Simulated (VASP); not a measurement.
BPd4: relaxation of cell and atoms with PBE

Crystal: BPd4.

```
B Pd
1.0
     5.01624    0.00000    0.00000
    -2.50812    4.34419    0.00000
     0.00000    0.00000    3.40233
B Pd
1 4
Direct
  0.00000 0.00000 0.00000
  0.00000 0.00000 0.50000
  0.50000 0.00000 0.00000
  0.00000 0.50000 0.00000
  0.50000 0.50000 0.00000
```

The cell was generated, and may not be a known phase.

```
Program                : VASP 6.6.1
Task                   : relaxation of cell and atoms
Functional             : PBE
Potentials or basis    : VASP PAW PBE potentials, release 64 (B, Pd)
Cutoff                 : 600 eV
k mesh                 : 6 × 6 × 6
Occupations            : gaussian, width 0.1 eV
Spin                   : no spin polarisation
Dipole correction      : no
Further INCAR settings : ALGO = Fast; EDIFF = 1e-06; IBRION = 2; EDIFFG = -0.04; NSW = 90; ISIF = 3
```

```
Relaxed volume                        : 17.27 Å³/atom
Relaxed cell                          : a = 5.029 Å, b = 5.029 Å, c = 3.944 Å, α = 90.00°, β = 90.00°, γ = 120.00°
Space group after relaxing (to 0.1 Å) : P6/mmm (No. 191)
Energy gained by relaxing             : 346.7 meV/atom
Ionic steps                           : 6
Pressure after relaxing               : 0.1 GPa
Band gap on the k mesh                : zero (an odd number of electrons rules out a gap without spin polarisation)
```

Stress tensor (GPa, compression positive):
```
0.08 0.00 0.00
0.00 0.08 0.00
0.00 0.00 0.24
```

The path:
```
step  energy change (eV)  largest force (eV/Å)  pressure (GPa)  volume (Å³)
   1              0.0000                0.0000           25.12        74.14
   2             -1.1027                0.0000          -11.78       100.79
   3             -1.6556                0.0000           -3.20        88.60
   4             -1.6552                0.0000           -3.59        88.90
   5             -1.7187                0.0000            2.03        85.33
   6             -1.7333                0.0000            0.14        86.37
```

Final structure:
```xyz
5
Lattice="5.0286 0.0000 0.0000 -2.5143 4.3549 0.0000 0.0000 0.0000 3.9438" Properties=species:S:1:pos:R:3 pbc="T T T"
B     0.0000    0.0000    0.0000
Pd    0.0000    0.0000    1.9719
Pd    2.5143    0.0000    0.0000
Pd    3.7715    2.1775    3.9438
Pd    1.2572    2.1775    3.9438
```

Levels at points of the mesh, in eV from the Fermi level:
| k point | band 18 | band 19 | band 20 | band 21 | band 22 | band 23 | band 24 | band 25 |
| --- | --- | --- | --- | --- | --- | --- | --- | --- |
| (0.00, 0.00, 0.00) | -0.61 | -0.21 | -0.21 | -0.10 | -0.10 | 0.22 | 1.25 | 3.32 |
| (0.50, 0.00, 0.00) | -1.45 | -1.23 | -1.05 | -0.91 | -0.24 | 1.65 | 2.03 | 2.24 |
| (0.00, 0.00, 0.50) | -0.29 | -0.29 | -0.20 | -0.20 | 1.25 | 2.24 | 2.24 | 3.17 |
| (0.50, 0.00, 0.50) | -0.85 | -0.85 | -0.23 | -0.04 | 0.79 | 1.27 | 1.81 | 2.35 |

It took 8.8 min on 1 thread of Intel(R) Xeon(R) Platinum 8375C CPU @ 2.90GHz (Ice Lake), on a shared host, peak memory 0.24 GiB.

Caveat: the volume moved by over 15 % at a fixed basis, so the end points are rough.
